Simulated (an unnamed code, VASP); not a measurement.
**Cu3O2: VASP beside the unnamed code**

```xyz
5
Lattice="-2.0230 2.0230 3.6736 2.0230 -2.0230 3.6736 2.0230 2.0230 -3.6736" Properties=species:S:1:pos:R:3 pbc="T T T"
Cu    0.0000    0.0000    0.0000
Cu    0.0000    2.0230    1.8368
Cu    2.0230    0.0000    1.8368
O     0.0000    2.0230    0.0000
O     2.0230    0.0000    0.0000
```

Alike in both runs: task relaxation of cell and atoms; functional BLYP; k mesh 9 × 9 × 9; occupations fermi-dirac, width 0.05 eV; no spin polarisation.

|  | VASP | unnamed code |
| --- | --- | --- |
| version | VASP 6.6.1 | unnamed code |
| potentials or method | VASP PAW PBE potentials, release 64 (Cu, O) | unnamed-code PAW |
| plane-wave cutoff (eV) | 600 | 420 |
| valence electrons in the cell | 45 | 69 |

```csv
,VASP,unnamed code,unnamed code less VASP
"gap on the k mesh at the Fermi level, each at its own relaxed structure (eV)",none,none,-
relaxed volume (Å³/atom),12.96,12.90,-0.056
relaxed length of the cell vector where the two differ most in proportion (Å),4.739,4.725,-0.0135
```

VASP's potentials were made for PBE, not for BLYP. A gap of «none» marks a metal or a gap that the smearing closes. VASP's potentials hold 45 valence electrons a cell and the unnamed code's 69, so a difference there can come from the potentials and not from the codes.

Noted on the unnamed code's run: the plane-wave basis is chosen anew once the cell has moved, so the energies of steps on either side of that aren't comparable.

Run times:

|  | VASP | unnamed code |
| --- | --- | --- |
| wall time | not given | 62 s |
| run on | 1 core | 2 threads |
| processor | AMD EPYC 7R32 (Zen 2) | Arm Neoverse V1 |
| launch command | `mpirun -np 1 vasp_std > vasp.out` | `dft run input.yaml --threads 2 --pin off --max-ram 5632MiB --backend cpu --events-out ev --progress --plain --runs-dir out` |

Each run was timed once on a host shared with other jobs, which can slow it. The unnamed code's time covers its whole relaxation, of 9 steps. The unnamed code was a development build. These times show the scale of the cost.
